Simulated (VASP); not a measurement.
# AcO (Fm-3m) in VASP: a series of runs

The runs below take AcO through single point, with PBE.

All numbers are computed with VASP 6.6.1; they aren't measurements. Logs are shortened: lines on timing, memory, paths and dates and some standing lists are left out, and cuts for length are marked.

## (1) The cell of the first run

The structure is cubic, space group Fm-3m (No. 225). Conventional cell: a = 5.369 Å, b = 5.369 Å, c = 5.369 Å, α = 90.00°, β = 90.00°, γ = 90.00°. Within 3.5 Å of Ac (site symmetry m-3m) lie 6 O at 2.68 Å. O (site symmetry m-3m) has 6 Ac at 2.68 Å within 3.5 Å.

## (2) Single point, PBE

INCAR

```
PREC = Accurate ; ENCUT = 600
EDIFF = 1E-6 ; ISMEAR = 0
SIGMA = 0.05 ; LREAL = F
LASPH = T ; NELM = 200
ALGO = Normal ; ISIF = 2
LWAVE = F ; LCHARG = F
GGA = PE ; NBANDS = 16
GGA_COMPAT = F ; LMAXMIX = 6
```

KPOINTS

```
Automatic mesh
0
Gamma
  8 8 8
```

POSCAR

```
AcO
1.0
    0.0000000000      2.6844762429      2.6844762429
    2.6844762429      0.0000000000      2.6844762429
    2.6844762429      2.6844762429      0.0000000000
Ac O
1 1
Direct
    0.5000000000      0.5000000000      0.5000000000
    0.0000000000      0.0000000000      0.0000000000
```

Potentials or basis: VASP PAW PBE potentials, release 64 (Ac, O).

Started as:

```bash
> cat potpaw_PBE.64/Ac/POTCAR potpaw_PBE.64/O/POTCAR > POTCAR
> mpirun -np 1 vasp_std > vasp.out
```

OUTCAR:

```text
PREC = Accurate
   ENCUT = 600
   EDIFF = 1E-6
   ISMEAR = 0
   LREAL = F
   LASPH = T
   NELM = 200
   ISIF = 2
   GGA = PE

 ion  position               nearest neighbor table
   1  0.500  0.500  0.500-   2 2.68   2 2.68   2 2.68   2 2.68   2 2.68   2 2.68
   2  0.000  0.000  0.000-   1 2.68   1 2.68   1 2.68   1 2.68   1 2.68   1 2.68

  LATTYP: Found a face centered cubic cell.
 ALAT       =     5.3689524858

  Lattice vectors:

 A1 = (   0.0000000000,   2.6844762429,   2.6844762429)
 A2 = (   2.6844762429,   0.0000000000,   2.6844762429)
 A3 = (   2.6844762429,   2.6844762429,   0.0000000000)

Analysis of symmetry for initial positions (statically):
=====================================================================
 Subroutine PRICEL returns:
 Original cell was already a primitive cell.

 Routine SETGRP: Setting up the symmetry group for a
 face centered cubic supercell.

 Subroutine GETGRP returns: Found 48 space group operations
 (whereof 48 operations were pure point group operations)
 out of a pool of 48 trial point group operations.

The static configuration has the point symmetry O_h .

Analysis of symmetry for dynamics (positions and initial velocities):
=====================================================================
 Subroutine PRICEL returns:
 Original cell was already a primitive cell.

 Routine SETGRP: Setting up the symmetry group for a
 face centered cubic supercell.

 Subroutine GETGRP returns: Found 48 space group operations
 (whereof 48 operations were pure point group operations)
 out of a pool of 48 trial point group operations.

The dynamic configuration has the point symmetry O_h .

 Subroutine INISYM returns: Found 48 space group operations
 (whereof 48 operations are pure point group operations),
 and found     1 'primitive' translations

----------------------------------------------------------------------------------------

                                     Primitive cell

  volume of cell :      38.6909

  direct lattice vectors                    reciprocal lattice vectors
     0.000000000  2.684476243  2.684476243    -0.186256072  0.186256072  0.186256072
     2.684476243  0.000000000  2.684476243     0.186256072 -0.186256072  0.186256072
     2.684476243  2.684476243  0.000000000     0.186256072  0.186256072 -0.186256072

  length of vectors
     3.796422711  3.796422711  3.796422711     0.322604980  0.322604980  0.322604980

  position of ions in fractional coordinates (direct lattice)
     0.500000000  0.500000000  0.500000000
     0.000000000  0.000000000  0.000000000

  ion indices of the primitive-cell ions
   primitive index   ion index
                 1           1
                 2           2

----------------------------------------------------------------------------------------

 KPOINTS: Automatic mesh

Automatic generation of k-mesh.
 Grid dimensions read from file:
 generate k-points for:    8    8    8

 Generating k-lattice:

  Cartesian coordinates                     Fractional coordinates (reciprocal lattice)
    -0.023282009  0.023282009  0.023282009     0.125000000  0.000000000  0.000000000
     0.023282009 -0.023282009  0.023282009     0.000000000  0.125000000  0.000000000
     0.023282009  0.023282009 -0.023282009     0.000000000  0.000000000  0.125000000

  Length of vectors
     0.040325622  0.040325622  0.040325622

  Shift w.r.t. Gamma in fractional coordinates (k-lattice)
     0.000000000  0.000000000  0.000000000

 Subroutine IBZKPT returns following result:
 ===========================================

 Found     29 irreducible k-points:

 Following reciprocal coordinates:
            Coordinates               Weight
  0.000000  0.000000  0.000000      1.000000
  0.125000  0.000000  0.000000      8.000000
  0.250000  0.000000  0.000000      8.000000
  0.375000  0.000000  0.000000      8.000000
  0.500000  0.000000  0.000000      4.000000
  0.125000  0.125000  0.000000      6.000000
[... 16 lines left out ...]
  0.500000  0.250000  0.125000     48.000000
 -0.375000  0.250000  0.125000     24.000000
 [... further k-points ...]
   k-points           NKPTS =     29   k-points in BZ     NKDIM =     29   number of bands    NBANDS=     16
   number of dos      NEDOS =    301   number of ions     NIONS =      2
   total plane-waves  NPLWV =  27000
   dimension x,y,z NGX =    30 NGY =   30 NGZ =   30
   dimension x,y,z NGXF=    60 NGYF=   60 NGZF=   60
   ions per type =               1   1
   NGX,Y,Z   is equivalent  to a cutoff of  13.14, 13.14, 13.14 a.u.
   NGXF,Y,Z  is equivalent  to a cutoff of  26.27, 26.27, 26.27 a.u.
 SYSTEM =  unknown system
   PREC   = accura    normal or accurate (medium, high low for compatibility)
   ISTART =      0    job   : 0-new  1-cont  2-samecut
   ICHARG =      2    charge: 1-file 2-atom 10-const
   ISPIN  =      1    spin polarized calculation?
   LNONCOLLINEAR =      F non collinear calculations
   LSORBIT =      F    spin-orbit coupling
   LASPH  =      T    aspherical Exc in radial PAW
   ENCUT  =  600.0 eV  44.10 Ry    6.64 a.u.   7.58  7.58  7.58*2*pi/ulx,y,z
   NELM   =    200;   NELMIN=  2; NELMDL= -5     # of ELM steps
   EDIFF  = 0.1E-05   stopping-criterion for ELM
   LREAL  =      F    real-space projection
   EDIFFG = 0.1E-04   stopping-criterion for IOM
   NSW    =      0    number of steps for IOM
   IBRION =     -1    ionic relax: 0-MD 1-quasi-New 2-CG
   NFREE  =      0    steps in history (QN), initial steepest desc. (CG)
   ISIF   =      2    stress and relaxation
   ISYM   =      2    0-nonsym 1-usesym 2-fastsym
   POTIM  = 0.5000    time-step for ionic-motion
   TEBEG  =    0.0;   TEEND  =   0.0 temperature during run
   PSTRESS=    0.0 pullay stress
   NELECT =      17.0000    total number of electrons
   NUPDOWN=      -1.0000    fix difference up-down
   EMIN   =  10.00;   EMAX   =-10.00  energy-range for DOS
[... 5 lines left out ...]
     AMIX     =   0.40;   BMIX     =  1.00
     AMIX_MAG =   1.60;   BMIX_MAG =  1.00
  volume/ion in A,a.u.               =      19.35       130.55
  Fermi-wavevector in a.u.,A,eV,Ry     =   1.244576  2.351908 21.075023  1.548971
  Thomas-Fermi vector in A             =   2.378837
   LORBIT       =      0    0 simple, 1 ext, 2 COOP (PROOUT), +10 PAW based schemes
   GGA     = PE    functional components
   LHFCALC =     F    Hartree Fock is set to
   AEXX    =    0.0000 exact exchange contribution
   IVDW    =     0    specifies the selected vdW correction
   LEPSILON=     F    determine dielectric tensor
   LRPA    =     F    only Hartree local field effects (RPA)
 non-spin polarized calculation
 Gauss-broadening in eV      SIGMA  =   0.05
  energy-cutoff  :      600.00
  volume of cell :       38.69
 maximum number of plane-waves:      1308
   NGX = 15   NGY = 15   NGZ = 15

 number of electron      16.9999999 magnetization

 Free energy of the ion-electron system (eV)
  ---------------------------------------------------
  ext. energy  EPLUGINS =         0.00000000
  ---------------------------------------------------
  free energy    TOTEN  =       -14.17148260 eV

  energy without entropy =      -14.16885500  energy(sigma->0) =      -14.17016880

 E-fermi :   9.1581     XC(G=0): -11.0448

 val. band max:        9.1287882994   @ k =   0.1250   0.1250   0.0000
 cond. band min:       9.1656590212   @ k =   0.1250   0.1250   0.0000
 fundamental gap:      0.0368707218
 Fermi energy:         9.1581328339

 k-point     1 :       0.0000    0.0000    0.0000
  band No.  band energies     occupation
      1     -26.4193      2.00000
      2      -9.9986      2.00000
      3      -5.4118      2.00000
      4      -5.4118      2.00000
      5      -5.4118      2.00000
      6       4.6483      2.00000
[... 8 lines left out ...]
     15      13.1270      0.00000
     16      15.3503      0.00000

 k-point     2 :       0.1250    0.0000    0.0000
  band No.  band energies     occupation
      1     -26.3899      2.00000
      2     -10.1563      2.00000
      3      -5.4371      2.00000
      4      -5.4371      2.00000
      5      -5.4323      2.00000
      6       4.2134      2.00000
[... 8 lines left out ...]
     15      13.4763      0.00000
     16      15.2163      0.00000

 k-point     3 :       0.2500    0.0000    0.0000
  band No.  band energies     occupation
      1     -26.3179      2.00000
      2     -10.5261      2.00000
      3      -5.4968      2.00000
      4      -5.4968      2.00000
      5      -5.4819      2.00000
      6       3.4937      2.00000
[... 8 lines left out ...]
     15      14.1035      0.00000
     16      14.9176      0.00000

 k-point     4 :       0.3750    0.0000    0.0000
  band No.  band energies     occupation
      1     -26.2442      2.00000
      2     -10.8827      2.00000
      3      -5.5550      2.00000
      4      -5.5550      2.00000
      5      -5.5308      2.00000
      6       2.9537      2.00000
[... 8 lines left out ...]
     15      14.8685      0.00000
     16      15.0452      0.00000

 k-point     5 :       0.5000    0.0000    0.0000
  band No.  band energies     occupation
      1     -26.2132      2.00000
      2     -11.0270      2.00000
      3      -5.5786      2.00000
      4      -5.5786      2.00000
      5      -5.5507      2.00000
      6       2.7564      2.00000
[... 8 lines left out ...]
     15      15.0736      0.00000
     16      15.0884      0.00000

 k-point     6 :       0.1250    0.1250    0.0000
  band No.  band energies     occupation
      1     -26.3803      2.00000
      2     -10.1787      2.00000
      3      -5.5426      2.00000
      4      -5.5426      2.00000
      5      -5.3250      2.00000
      6       3.8511      2.00000
[... 8 lines left out ...]
     15      14.0169      0.00000
     16      15.0902      0.00000

 k-point     7 :       0.2500    0.1250    0.0000
  band No.  band energies     occupation
      1     -26.3228      2.00000
      2     -10.4144      2.00000
      3      -5.6570      2.00000
      4      -5.6531      2.00000
      5      -5.4219      2.00000
      6       3.5009      2.00000
[... 8 lines left out ...]
     15      14.5764      0.00000
     16      14.9331      0.00000

 k-point     8 :       0.3750    0.1250    0.0000
  band No.  band energies     occupation
      1     -26.2498      2.00000
      2     -10.7220      2.00000
      3      -5.7154      2.00000
      4      -5.7147      2.00000
      5      -5.6428      2.00000
      6       3.3513      2.00000
[... 8 lines left out ...]
     15      14.7182      0.00000
     16      15.1386      0.00000

 k-point     9 :       0.5000    0.1250    0.0000
  band No.  band energies     occupation
      1     -26.2044      2.00000
      2     -10.9164      2.00000
      3      -5.8932      2.00000
      4      -5.6861      2.00000
      5      -5.6610      2.00000
      6       3.1724      2.00000
[... 8 lines left out ...]
     15      15.0832      0.00000
     16      15.1511      0.00000
[... 172 lines left out ...]
 k-point    19 :       0.5000    0.3750    0.0000
  band No.  band energies     occupation
      1     -26.1614      2.00000
      2     -10.2896      2.00000
      3      -7.2065      2.00000
      4      -6.1524      2.00000
      5      -6.1429      2.00000
      6       4.7813      2.00000
[... 8 lines left out ...]
     15      14.9443      0.00000
     16      15.3975      0.00000

 k-point    20 :      -0.3750    0.3750    0.0000
  band No.  band energies     occupation
      1     -26.1558      2.00000
      2     -10.4641      2.00000
      3      -7.1546      2.00000
      4      -6.0160      2.00000
      5      -5.9925      2.00000
      6       4.1804      2.00000
[... 8 lines left out ...]
     15      14.9949      0.00000
     16      15.3313      0.00000

 k-point    21 :       0.5000    0.5000    0.0000
  band No.  band energies     occupation
      1     -26.1523      2.00000
      2     -10.1280      2.00000
      3      -7.4620      2.00000
      4      -6.2400      2.00000
      5      -6.2400      2.00000
      6       5.1101      2.00000
[... 8 lines left out ...]
     15      14.9884      0.00000
     16      15.6362      0.00000

 k-point    22 :       0.3750    0.2500    0.1250
  band No.  band energies     occupation
      1     -26.2651      2.00000
      2     -10.5599      2.00000
      3      -6.0178      2.00000
      4      -5.6929      2.00000
      5      -5.5822      2.00000
      6       3.5273      2.00000
[... 8 lines left out ...]
     15      14.3345      0.00000
     16      15.1105      0.00000

 k-point    23 :       0.5000    0.2500    0.1250
  band No.  band energies     occupation
      1     -26.2064      2.00000
      2     -10.7064      2.00000
      3      -6.2667      2.00000
      4      -6.0296      2.00000
      5      -5.5257      2.00000
      6       3.4958      2.00000
[... 8 lines left out ...]
     15      14.8711      0.00000
     16      15.1121      0.00000

 k-point    24 :      -0.3750    0.2500    0.1250
  band No.  band energies     occupation
      1     -26.1817      2.00000
      2     -10.7678      2.00000
      3      -6.3040      2.00000
      4      -6.2240      2.00000
      5      -5.5046      2.00000
      6       3.3776      2.00000
[... 8 lines left out ...]
     15      15.0609      0.00000
     16      15.1588      0.00000

 [... further k-points ...]

------------------------ aborting loop because EDIFF is reached ----------------------------------------

  FORCE on cell =-STRESS in cart. coord.  units (eV):
  Direction    XX          YY          ZZ          XY          YZ          ZX
  --------------------------------------------------------------------------------------
  -------------------------------------------------------------------------------------
  Total        0.3114493      0.3114493      0.3114493      0.0000000      0.0000000      0.0000000
  in kB       12.8970176     12.8970176     12.8970176      0.0000000      0.0000000      0.0000000
  external PRESSURE =      12.8970176 kB  Pullay stress =       0.0000000 kB

 VOLUME and BASIS-vectors are now :
 -----------------------------------------------------------------------------
  energy-cutoff  :      600.00
  volume of cell :       38.69
      direct lattice vectors                 reciprocal lattice vectors
     0.000000000  2.684476243  2.684476243    -0.186256072  0.186256072  0.186256072
     2.684476243  0.000000000  2.684476243     0.186256072 -0.186256072  0.186256072
     2.684476243  2.684476243  0.000000000     0.186256072  0.186256072 -0.186256072

 POSITION                                       TOTAL-FORCE (eV/Angst)
 -----------------------------------------------------------------------------------
      2.68448      2.68448      2.68448         0.000000      0.000000      0.000000
      0.00000      0.00000      0.00000        -0.000000     -0.000000     -0.000000
 -----------------------------------------------------------------------------------
    total drift:                               -0.000000      0.000000      0.000000

  FREE ENERGIE OF THE ION-ELECTRON SYSTEM (eV)
  ---------------------------------------------------
  free  energy   TOTEN  =       -14.1714825974 eV

  energy  without entropy=      -14.1688550047  energy(sigma->0) =      -14.17016880
```

Run time: 45 s. Hardware: 1 thread of Intel Xeon 8259CL, shared host; peak memory 0.19 GiB.

What came out:

```yaml
Free_energy: -14.1715 eV
Pressure: 1.3 GPa
Band_gap_on_the_k_mesh: zero (an odd number of electrons rules out a gap without spin polarisation)
```

Caveat: spin-orbit coupling is left out, which moves the levels of the heavy elements; an odd number of electrons without spin polarisation forces a metal; a magnetic or distorted state may lie lower.

## (3) Single point, PBE (19.53 Å³/atom)

This run uses another cell than the first one, of 19.53 Å³/atom.

INCAR

```
ALGO = Normal
EDIFF = 1E-6
ENCUT = 600
GGA = PE
GGA_COMPAT = F
ISIF = 2
ISMEAR = 0
LASPH = T
LCHARG = T
LELF = T
LMAXMIX = 6
LREAL = F
LVHAR = T
LWAVE = F
NBANDS = 16
NELM = 200
PREC = Accurate
SIGMA = 0.05
```

KPOINTS

```
k-points
0
Gamma
  8 8 8
```

POSCAR

```
AcO
1.0
    0.0000000000      2.6929443662      2.6929443662
    2.6929443662      0.0000000000      2.6929443662
    2.6929443662      2.6929443662      0.0000000000
Ac O
1 1
Direct
    0.5000000000      0.5000000000      0.5000000000
    0.0000000000      0.0000000000      0.0000000000
```

Potentials or basis: VASP PAW PBE potentials, release 64 (Ac, O).

Started as:

```bash
> cat potpaw_PBE.64/Ac/POTCAR potpaw_PBE.64/O/POTCAR > POTCAR
> mpirun -np 1 vasp_std > vasp.out
```

Wall time 61 s (1 thread of Intel Xeon 8259CL, shared host); peak memory 0.19 GiB.

It converged, with:

- Free energy: -14.1738 eV
- Pressure: 0.4 GPa
- Band gap on the k mesh: zero (an odd number of electrons rules out a gap without spin polarisation)

Levels at points of the mesh, in eV from the Fermi level:
| k point | band 7 | band 8 | band 9 | band 10 | band 11 | band 12 |
| --- | --- | --- | --- | --- | --- | --- |
| (0.00, 0.00, 0.00) | -4.49 | -4.49 | -0.99 | 1.12 | 1.12 | 1.12 |
| (0.50, 0.00, 0.00) | -5.57 | -5.57 | 1.25 | 2.80 | 4.04 | 4.04 |
| (0.50, 0.50, 0.00) | -4.04 | -3.55 | -2.14 | 2.68 | 3.99 | 4.53 |

Caveat: spin-orbit coupling is left out, which moves the levels of the heavy elements; an odd number of electrons without spin polarisation forces a metal; a magnetic or distorted state may lie lower.

(Continued in part 2 of 2.)

The gap in the log of VASP goes by the Fermi energy; the results here count the filled bands.